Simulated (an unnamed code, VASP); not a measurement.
MnS: VASP beside the unnamed code

File INCAR:

```
SYSTEM = MnS
ALGO = Normal
EDIFF = 1E-6
ENCUT = 520
GGA = PE
ISIF = 2
ISMEAR = -1
LASPH = .TRUE.
LCHARG = .FALSE.
LREAL = .FALSE.
LWAVE = .FALSE.
NBANDS = 16
NELM = 100
PREC = Accurate
SIGMA = 0.05
```

The input KPOINTS:

```
k-points
0
G
  9 9 9
  0 0 0
```

POSCAR

```
MnS
1.0
    0.0000000000      2.4734634191      2.4734634191
    2.4734634191      0.0000000000      2.4734634191
    2.4734634191      2.4734634191      0.0000000000
Mn S
1 1
Direct
    0.0000000000      0.0000000000      0.0000000000
    0.7500000000      0.7500000000      0.7500000000
```

Contents of input.yaml:

```yaml
crystal:
  lattice:
    - [0.0, 2.4734634191, 2.4734634191]
    - [2.4734634191, 0.0, 2.4734634191]
    - [2.4734634191, 2.4734634191, 0.0]
  atoms:
    - { symbol: Mn, position: [0.0, 0.0, 0.0] }
    - { symbol: S, position: [0.75, 0.75, 0.75] }
hamiltonian:
  xc: pbe
  pseudopotentials: { kind: paw }
kpoints:
  mp_grid: { grid: [9, 9, 9] }
scf:
  occupations: { method: fermi_dirac, width: 0.05 }
output:
  forces: true
  stress: true
  eigenvalues: true
```

Alike in both runs: task single point; functional PBE; k mesh 9 × 9 × 9; occupations fermi-dirac, width 0.05 eV; no spin polarisation.

|  | VASP | unnamed code |
| --- | --- | --- |
| version | VASP 6.6.1 | unnamed code |
| potentials or method | VASP PAW PBE potentials, release 64 (Mn_pv, S) | unnamed-code PAW |
| plane-wave cutoff (eV) | 520 | 420 |
| valence electrons in the cell | 19 | 21 |

|  | VASP | unnamed code | unnamed code less VASP |
| --- | --- | --- | --- |
| gap on the k mesh at the Fermi level (eV) | none | none | - |
| pressure (GPa) | 2.9 | 2.9 | -0.09 |

A gap of «none» marks a metal or a gap that the smearing closes. VASP's potentials hold 19 valence electrons a cell and the unnamed code's 21, so a difference there can come from the potentials and not from the codes.

Time and hardware:

|  | VASP | unnamed code |
| --- | --- | --- |
| wall time | not given | 0.74 s |
| run on | 1 core | 2 threads |
| processor | Intel Xeon Platinum 8488C (Sapphire Rapids) | Arm Neoverse V2 |
| launch command | `mpirun -np 1 vasp_std > vasp.out` | `dft run input.yaml --threads 2 --pin off --max-ram 5632MiB --backend cpu --events-out ev --progress --plain --runs-dir out` |

Each run was timed once on a shared host, so it is rough. A time includes anything else that the run computed. The unnamed code was a development build.
